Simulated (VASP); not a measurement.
A run of VASP 6.6.1 is set up as follows.

File INCAR:

```
SYSTEM = InSb
PREC     = Accurate       ! precision mode
ENCUT    = 520            ! plane-wave cutoff, eV
EDIFF    = 1E-6           ! SCF threshold, eV
ISMEAR   = 0              ! smearing method
SIGMA    = 0.15           ! smearing width, eV
LREAL    = .FALSE.        ! projectors in reciprocal space
LASPH    = .TRUE.         ! aspherical terms in the spheres
NELM     = 80             ! most SCF steps
ALGO     = Normal         ! electronic algorithm
ISIF     = 2              ! what is computed and relaxed
LWAVE    = .FALSE.        ! write WAVECAR
LCHARG   = .FALSE.        ! write CHGCAR
GGA      = PE             ! functional
NBANDS   = 16             ! bands
```

KPOINTS

```
Automatic mesh
0
G
  20 10 20
  0 0 0
```

File POSCAR:

```
InSb
1.0
    2.9364731795      0.0000000000      0.0000000000
    0.0000000000      5.9221348778      0.0000000000
    0.0000000000      0.0000000000      3.0134801424
In Sb
1 1
Direct
    0.0000000000      0.0000000000      0.1245711321
    0.0000000000      0.5000000000      0.1254288679
```

Potentials or basis: VASP PAW PBE potentials, release 64 (In_d, Sb).

The run is started by

```bash
$ cat potpaw_PBE.64/In_d/POTCAR potpaw_PBE.64/Sb/POTCAR > POTCAR
$ mpirun -np 1 vasp_std > vasp.out
```

**Question.** Predict the pressure.

**Answer.** 7.5 GPa.

**Question.** Estimate the band gap on the k mesh.

**Answer.** Zero (band 9 reaches 12.24 eV, above the bottom of band 10 at 6.13 eV).

Stress tensor (GPa, compression positive):
```
8.43 0.00 0.00
0.00 8.39 0.00
0.00 0.00 5.66
```

Caveat: the cell differs from its parent crystal (strain -0.050 along x and y, -0.025 along z); spin-orbit coupling is left out, which moves the levels of the heavy elements.

The PBE single point behind this (2 atoms in its input) took 4.4 min of wall time on one MPI rank of AMD EPYC 9R45 (Zen 5). The host was shared with other jobs.
